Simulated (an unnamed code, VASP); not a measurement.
# Na4BI in VASP and in the unnamed code

```
Na B I
1.0
    -2.02731    6.04348    3.59893
     2.02731   -6.04348    3.59893
     2.02731    6.04348   -3.59893
Na B I
4 1 1
Direct
  0.66771 0.29344 0.37427
  0.08083 0.70656 0.37427
  0.91917 0.29344 0.62573
  0.33229 0.70656 0.62573
  0.00000 0.00000 0.00000
  0.50000 0.50000 0.00000
```

Alike in both runs: functional PBE; k mesh 4 × 4 × 4; occupations gaussian, width 0.1 eV; no spin polarisation.

The unnamed code relaxed the structure, and its values are those at the end. VASP's run is a single point on that final structure, the one shown.

|  | VASP | unnamed code |
| --- | --- | --- |
| version | VASP 6.6.1 | unnamed code |
| potentials or method | VASP PAW PBE potentials, release 64 (Na_pv, B, I) | scalar-relativistic, plane waves, PAW |
| plane-wave cutoff (eV) | 520 | 420 |
| valence electrons in the cell | 38 | 56 |

|  | VASP | unnamed code | unnamed code less VASP |
| --- | --- | --- | --- |
| gap on the k mesh at the Fermi level (eV) | none | none | - |
| pressure (GPa) | 0.1 | 0.1 | -0.01 |

A gap of «none» marks a metal or a gap that the smearing closes. The functional is the same, so the differences come from potentials, cutoffs and numerics. VASP's potentials hold 38 valence electrons a cell and the unnamed code's 56, so a difference there can come from the potentials and not from the codes.

The k mesh is coarse, so the values compare programs but aren't converged. Neither program's run includes spin-orbit coupling.

Run times:

|  | VASP | unnamed code |
| --- | --- | --- |
| wall time | not given | 120 s |
| run on | 1 core | 1 thread |
| processor | virtual AMD Turin | Intel Xeon Platinum 8488C (Sapphire Rapids) |
| launch command | `mpirun -np 1 vasp_std > vasp.out` | `dft run input.yaml --threads 1 --pin off --max-ram 2560MiB --backend cpu --events-out ev --progress --plain --runs-dir out` |

Each time is that of a single run on a host shared with other jobs, which can slow it. The unnamed code's time covers its whole relaxation, of 30 steps. The unnamed code was a development build. These times show the scale of the cost.
